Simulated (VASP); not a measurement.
## KNb3: single point with PBE

KNb3:

```
CELL_PARAMETERS angstrom
4.36976 0.00000 0.00000
0.00000 4.36976 0.00000
0.00000 0.00000 4.36976
ATOMIC_POSITIONS crystal
K 0.00000 0.00000 0.00000
Nb 0.00000 0.50000 0.50000
Nb 0.50000 0.00000 0.50000
Nb 0.50000 0.50000 0.00000
```

The cell was generated, and may not be a known phase.

```
Program                : VASP 6.6.1
Task                   : single point
Functional             : PBE
Potentials or basis    : VASP PAW PBE potentials, release 64 (K_sv, Nb_sv)
Cutoff                 : 500 eV
k mesh                 : 4 × 4 × 4
Occupations            : gaussian, width 0.1 eV
Spin                   : no spin polarisation
Dipole correction      : no
Further INCAR settings : ALGO = Normal; EDIFF = 1e-06; NBANDS = 32
```

| Property | Result |
| --- | --- |
| Pressure | 0.1 GPa |
| Band gap on the k mesh | zero (bands 24 and 25 overlap by 1.28 eV) |

Levels at points of the mesh, in eV from the Fermi level:
| k point | band 20 | band 21 | band 22 | band 23 | band 24 | band 25 | band 26 | band 27 |
| --- | --- | --- | --- | --- | --- | --- | --- | --- |
| (0.00, 0.00, 0.00) | -2.82 | -2.35 | -2.35 | -2.35 | 0.98 | 0.98 | 0.98 | 2.84 |
| (0.50, 0.00, 0.00) | -1.74 | -1.33 | -0.61 | -0.61 | -0.30 | -0.30 | -0.09 | 0.75 |
| (0.50, 0.50, 0.00) | -1.16 | -0.81 | -0.60 | -0.60 | -0.27 | -0.21 | -0.21 | 0.39 |
| (0.50, 0.50, 0.50) | -2.26 | -0.22 | -0.22 | -0.22 | 0.90 | 0.90 | 0.90 | 1.00 |

It took 24 s on 1 thread of Intel Xeon 8481C, with other jobs on the host, peak memory 0.17 GiB.
